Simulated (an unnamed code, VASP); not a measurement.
BaCr: VASP beside the unnamed code

```
Ba Cr
1.0
     0.00000    2.92695    2.92695
     2.92695    0.00000    2.92695
     2.92695    2.92695    0.00000
Ba Cr
1 1
Cartesian
  0.0000 0.0000 0.0000
  2.9269 2.9269 2.9269
```

Alike in both runs: task relaxation of cell and atoms; functional PBE; k mesh 6 × 6 × 6; occupations gaussian, width 0.1 eV; collinear spin.

|  | VASP | unnamed code |
| --- | --- | --- |
| version | VASP 6.6.1 | unnamed code |
| potentials or method | VASP PAW PBE potentials, release 64 (Ba_sv, Cr_pv), cutoff 600 eV | scalar-relativistic, plane waves, PAW |
| valence electrons in the cell | 22 | 24 |

```tsv
	VASP	unnamed code	unnamed code less VASP
gap on the k mesh at the Fermi level, each at its own relaxed structure (eV)	none	none	-
net moment per atom (μB)	2.34	2.34	-0.001
size of the moment on the site where the two differ most (μB)	4.09	4.40	+0.315
relaxed volume (Å³/atom)	41.71	41.50	-0.216
relaxed length of the cell vector where the two differ most in proportion (Å)	4.905	4.896	-0.0085
```

Site moments also hang on the region over which each program counts them. A gap of «none» marks a metal or a gap that the smearing closes. VASP's potentials hold 22 valence electrons a cell and the unnamed code's 24, so a difference there can come from the potentials and not from the codes.

Spin-orbit coupling is off throughout. Noted on VASP's run: the volume moved by over 15 %.

How long it took:

|  | VASP | unnamed code |
| --- | --- | --- |
| wall time | not given | 31 s |
| run on | 1 core | 1 thread |
| processor | Intel Xeon 8259CL | Arm Neoverse V1 |
| launch command | `mpirun -np 1 vasp_std > vasp.out` | `dft run input.yaml --threads 1 --pin off --max-ram 2560MiB --backend cpu --events-out ev --progress --plain --runs-dir out` |

Each time is that of a single run on a shared host, so it is rough. The unnamed code's time covers its whole relaxation, of 9 steps. The unnamed code was a development build. These times show the scale of the cost.
